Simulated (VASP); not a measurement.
The system is Cr.

```
Cr
1.0
     2.92686    0.00000    0.00000
     0.00000    2.92686    0.00000
     0.00000    0.00000    2.75695
Cr
2
Direct
  0.00000 0.00000 0.00000
  0.50000 0.50000 0.50000
```

This cell differs from its parent crystal: biaxial strain in the a-b plane: +4.0 %, then relaxed in part.

Base run:

| Item | Value |
| --- | --- |
| Program | VASP 6.6.1 |
| Functional | PBEsol |
| Potentials or basis | VASP PAW PBE potentials, release 64 (Cr_pv) |
| Cutoff | 520 eV |
| k mesh | 14 × 14 × 14 |
| Occupations | gaussian, width 0.1 eV |
| Spin | no spin polarisation |

Its results: band gap on the k mesh zero (band 12 reaches 11.60 eV, above the bottom of band 13 at 9.93 eV); pressure -14.3 GPa.

Problem. The run is repeated on the same cell with these changes: potentials or basis from VASP PAW PBE potentials, release 64 (Cr_pv) to VASP PAW PBE potentials, release 64 (Cr_sv); cutoff from 520 eV to 600 eV; further incar settings from ALGO = Normal; EDIFF = 1e-06; NBANDS = 19 to ALGO = Normal; EDIFF = 1e-06; NBANDS = 21; valence electrons from 24 to 28. What comes out?

Solution. Band gap on the k mesh zero (band 14 reaches 14.58 eV, above the bottom of band 15 at 12.90 eV); pressure -16.6 GPa.

Caveats: the PAW data sets were made with another functional, which shifts forces and pressure a little; the run has no spin polarisation.

Of two timed runs behind this (PBEsol single point; inputs of 2 atoms), the shorter took 50 s of wall time and the longer 51 s, on one MPI rank of Intel Xeon 6975P-C (Granite Rapids) or Intel Xeon Platinum 8488C (Sapphire Rapids). Launch command: `mpirun -np 1 vasp_std > vasp.out`. The hosts were shared, so the times are rough.
